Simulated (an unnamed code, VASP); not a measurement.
**One calculation of BaTe, two programs**

```
Ba Te
1.0
     0.00000    3.59292    3.59292
     3.59292    0.00000    3.59292
     3.59292    3.59292    0.00000
Ba Te
1 1
Direct
  0.00000 0.00000 0.00000
  0.50000 0.50000 0.50000
```

Alike in both runs: task single point; functional PBE; k mesh 4 × 4 × 4; occupations gaussian, width 0.1 eV; no spin polarisation.

|  | VASP | unnamed code |
| --- | --- | --- |
| version | VASP 6.6.1 | unnamed code |
| potentials or method | VASP PAW PBE potentials, release 64 (Ba_sv, Te), cutoff 500 eV | scalar-relativistic, plane waves, PAW |
| valence electrons in the cell | 16 | 26 |

VASP gave:

| Quantity | Value |
| --- | --- |
| gap on the k mesh at the Fermi level (eV) | 1.67 |
| least direct gap on the mesh (eV) | 2.05 |
| pressure (GPa) | -1.0 |

Estimate the unnamed code's values.

gap on the k mesh at the Fermi level (eV): 1.74; least direct gap on the mesh (eV): 2.09; pressure (GPa): -1.3.

The functional is the same, so the differences come from potentials, cutoffs and numerics. VASP's potentials hold 16 valence electrons a cell and the unnamed code's 26, so a difference there can come from the potentials and not from the codes.

Neither program's run includes spin-orbit coupling.
